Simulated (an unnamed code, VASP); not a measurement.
# One calculation of AgBr, two programs

```
Ag Br
1.0
     0.00000    2.89217    2.89217
     2.89217    0.00000    2.89217
     2.89217    2.89217    0.00000
Ag Br
1 1
Direct
  0.00000 0.00000 0.00000
  0.50000 0.50000 0.50000
```

Alike in both runs: task electric field gradients; functional PBE; k mesh 7 × 7 × 7; occupations fermi-dirac, width 0.02 eV; no spin polarisation.

|  | VASP | unnamed code |
| --- | --- | --- |
| version | VASP 6.6.1 | unnamed code |
| potentials or method | VASP PAW PBE potentials, release 64 (Ag, Br) | PAW with the unnamed code's default frozen-core files, scalar-relativistic |
| plane-wave cutoff (eV) | 400 | 420 |
| valence electrons in the cell | 18 | 26 |

|  | VASP | unnamed code | unnamed code less VASP |
| --- | --- | --- | --- |
| gap on the k mesh at the Fermi level (eV) | 0.75 | 0.75 | +0.002 |
| pressure (GPa) | 1.0 | 1.2 | +0.23 |

The functional is the same, so the differences come from potentials, cutoffs and numerics. VASP's potentials hold 18 valence electrons a cell and the unnamed code's 26, so a difference there can come from the potentials and not from the codes.
